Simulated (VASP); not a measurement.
# Ga3Sb (I4/mmm) in VASP: further runs, part 2 of 2

VASP 6.6.1. Earlier steps stand in the parts before.

**5. Single point, PBEsol**

Contents of INCAR:

```
PREC     = Accurate       # precision mode
ENCUT    = 520            # plane-wave cutoff, eV
EDIFF    = 1E-7           # SCF threshold, eV
ISMEAR   = 0              # smearing method
SIGMA    = 0.1            # smearing width, eV
LREAL    = F              # projectors in reciprocal space
LASPH    = T              # aspherical terms in the spheres
NELM     = 100            # most SCF steps
ALGO     = Fast           # electronic algorithm
ISIF     = 2              # what is computed and relaxed
LWAVE    = F              # write WAVECAR
LCHARG   = F              # write CHGCAR
GGA      = PS             # functional
NBANDS   = 30             # bands
```

Contents of KPOINTS:

```
Automatic mesh
0
Gamma
  10 10 10
  0.5 0.5 0.5
```

Contents of POSCAR:

```
Ga3Sb
1.0
   -2.1587990000      2.1587990000      4.7604840000
    2.1587990000     -2.1587990000      4.7604840000
    2.1587990000      2.1587990000     -4.7604840000
Ga Sb
3 1
Direct
    0.7500000000      0.2500000000      0.5000000000
    0.2500000000      0.7500000000      0.5000000000
    0.5000000000      0.5000000000      0.0000000000
    0.0000000000      0.0000000000      0.0000000000
```

Potentials or basis: VASP PAW PBE potentials, release 64 (Ga_d, Sb).

Launch:

```bash
cat potpaw_PBE.64/Ga_d/POTCAR potpaw_PBE.64/Sb/POTCAR > POTCAR
mpirun -np 1 vasp_std > vasp.out
```

OUTCAR:

```text
PREC = Accurate
   ENCUT = 520
   EDIFF = 1E-7
   ISMEAR = 0
   LREAL = F
   LASPH = T
   NELM = 100
   ISIF = 2
   GGA = PS

 ion  position               nearest neighbor table
   1  0.750  0.250  0.500-   4 3.21   4 3.21   4 3.21   4 3.21
   2  0.250  0.750  0.500-   4 3.21   4 3.21   4 3.21   4 3.21
   3  0.500  0.500  0.000-   4 3.05   4 3.05   4 3.05   4 3.05
   4  0.000  0.000  0.000-   3 3.05   3 3.05   3 3.05   3 3.05   2 3.21   1 3.21   2 3.21   2 3.21
                             1 3.21   1 3.21   2 3.21   1 3.21

  LATTYP: Found a body centered tetragonal cell.
[... 987 lines left out ...]

 [... further k-points ...]
[... 5 lines left out ...]
  --------------------------------------------------------------------------------------
  -------------------------------------------------------------------------------------
  Total       -1.9991064     -1.9991064     -1.5729478      0.0000000     -0.0000000      0.0000000
  in kB      -36.0920023    -36.0920023    -28.3981060      0.0000000     -0.0000000      0.0000000
  external PRESSURE =     -33.5273702 kB  Pullay stress =       0.0000000 kB

 VOLUME and BASIS-vectors are now :
 -----------------------------------------------------------------------------
  energy-cutoff  :      520.00
  volume of cell :       88.74
      direct lattice vectors                 reciprocal lattice vectors
    -2.158799000  2.158799000  4.760484000     0.000000000  0.231610261  0.105031337
     2.158799000 -2.158799000  4.760484000     0.231610261  0.000000000  0.105031337
     2.158799000  2.158799000 -4.760484000     0.231610261  0.231610261  0.000000000

 POSITION                                       TOTAL-FORCE (eV/Angst)
 -----------------------------------------------------------------------------------
      0.00000      2.15880      2.38024         0.000000      0.000000      0.000000
      2.15880      0.00000      2.38024         0.000000     -0.000000     -0.000000
      0.00000      0.00000      4.76048        -0.000000      0.000000      0.000000
      0.00000      0.00000      0.00000        -0.000000      0.000000      0.000000
 -----------------------------------------------------------------------------------
    total drift:                               -0.000000      0.000000      0.000000

  FREE ENERGIE OF THE ION-ELECTRON SYSTEM (eV)
  ---------------------------------------------------
  free  energy   TOTEN  =       -14.2223356691 eV

  energy  without entropy=      -14.2101372188  energy(sigma->0) =      -14.21623644
```

OSZICAR:

```text
N       E                     dE             d eps       ncg     rms          rms(c)
DAV:   1     0.296244268064E+03    0.29624E+03   -0.20719E+04  6026   0.233E+03
DAV:   2     0.220918545387E+02   -0.27415E+03   -0.26667E+03  6136   0.500E+02
DAV:   3    -0.131170524996E+02   -0.35209E+02   -0.34493E+02  6814   0.136E+02
DAV:   4    -0.142832556149E+02   -0.11662E+01   -0.11595E+01  7044   0.263E+01
DAV:   5    -0.143121204950E+02   -0.28865E-01   -0.28849E-01  7696   0.419E+00    0.242E+00
RMM:   6    -0.142397426205E+02    0.72378E-01   -0.15224E-01  7807   0.383E+00    0.133E+00
RMM:   7    -0.142235530844E+02    0.16190E-01   -0.56634E-02  8030   0.174E+00    0.221E-01
RMM:   8    -0.142223144564E+02    0.12386E-02   -0.53575E-03  8251   0.677E-01    0.701E-02
RMM:   9    -0.142223283277E+02   -0.13871E-04   -0.93788E-04  9423   0.268E-01    0.580E-02
RMM:  10    -0.142223366414E+02   -0.83137E-05   -0.18657E-04  9823   0.104E-01    0.166E-02
RMM:  11    -0.142223347481E+02    0.18933E-05   -0.45008E-05  8723   0.676E-02    0.565E-03
RMM:  12    -0.142223356535E+02   -0.90540E-06   -0.14184E-05  9795   0.266E-02    0.379E-03
RMM:  13    -0.142223357179E+02   -0.64348E-07   -0.20063E-06  8613   0.106E-02    0.239E-03
RMM:  14    -0.142223356691E+02    0.48753E-07   -0.45990E-07  5643   0.588E-03
   1 F= -.14222336E+02 E0= -.14216236E+02  d E =-.121985E-01
```

Run time: 7.9 min. Hardware: 1 thread of Intel Xeon Platinum 8259CL at 2.50GHz (Skylake/Cascade Lake), shared host; peak memory 0.4 GiB.

Results:

* Free energy: -14.2223 eV
* Pressure: -3.4 GPa
* Band gap on the k mesh: zero (bands 22 and 23 overlap by 4.24 eV)

Caveat: the cell stands under tension; the PAW data sets were made with another functional, which shifts forces and pressure a little; spin-orbit coupling is left out, which moves the levels of the heavy elements.

**6. Summary**

| k mesh | further INCAR settings | gap on the mesh (eV) | pressure (GPa) |
| --- | --- | --- | --- |
| 8 × 8 × 8 | ALGO = Fast; EDIFF = 1e-06; NBANDS = 30 | none | -3.4 |
| 8 × 8 × 8, shifted | ALGO = Fast; EDIFF = 1e-07; NBANDS = 30 | none | -3.4 |
| 10 × 10 × 10 | ALGO = Fast; EDIFF = 1e-06; NBANDS = 30 | none | -3.4 |
| 10 × 10 × 10, shifted | ALGO = Fast; EDIFF = 1e-07; NBANDS = 30 | none | -3.4 |

Alike in all rows: task single point; level PBEsol; potentials or basis VASP PAW PBE potentials, release 64 (Ga_d, Sb); no spin polarisation; cell as given; cutoff (eV) 520; smearing gaussian 0.1 eV.

Caveats: the cell stands under tension; the PAW data sets were made with another functional, which shifts forces and pressure a little; spin-orbit coupling is left out, which moves the levels of the heavy elements.

Absolute energies hang on the potentials; compare differences alone.
